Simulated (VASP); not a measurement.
Input of a VASP 6.6.1 run:

The input INCAR:

```
SYSTEM = Ta
PREC = Accurate
ENCUT = 400
EDIFF = 1E-6
ISMEAR = 1
SIGMA = 0.1
LREAL = .False.
LASPH = .True.
NELM = 120
ALGO = Normal
ISIF = 2
LWAVE = .False.
LCHARG = .False.
LDIPOL = .True.
IDIPOL = 3
DIPOL = 0.5 0.5 0.341
GGA = PE
NBANDS = 24
GGA_COMPAT = .False.
NELMDL = -8
```

File KPOINTS:

```
Automatic mesh
0
Gamma
  12 12 1
  0 0 0
```

File POSCAR:

```
Ta
1.0
    2.8740883598      0.0000000043      0.0000000000
   -0.9580294154      2.7097165053      0.0000000000
    0.0000000000      0.0000000000     24.2323848089
Ta
3
Direct
    0.0000000000      0.0000000000      0.2476025388
    0.5000000000      0.5000000000      0.3402381449
    0.0000000000      0.0000000000      0.4349572947
```

Potentials or basis: VASP PAW PBE potentials, release 64 (Ta_pv).

The run is started by

```console
$ cat potpaw_PBE.64/Ta_pv/POTCAR > POTCAR
$ mpirun -np 1 vasp_std > vasp.out
```

(1) Estimate the largest force.

(2) Predict the band gap on the k mesh.

Results:

(1) 0.283 eV/Å.

(2) zero (an odd number of electrons rules out a gap without spin polarisation).

Caveat: spin-orbit coupling is left out, which moves the levels of the heavy elements.

Run time: the PBE single point behind this (3 atoms in its input) took 5.1 min on one MPI rank of Intel Xeon 8481C. The host was shared, so the time is rough.
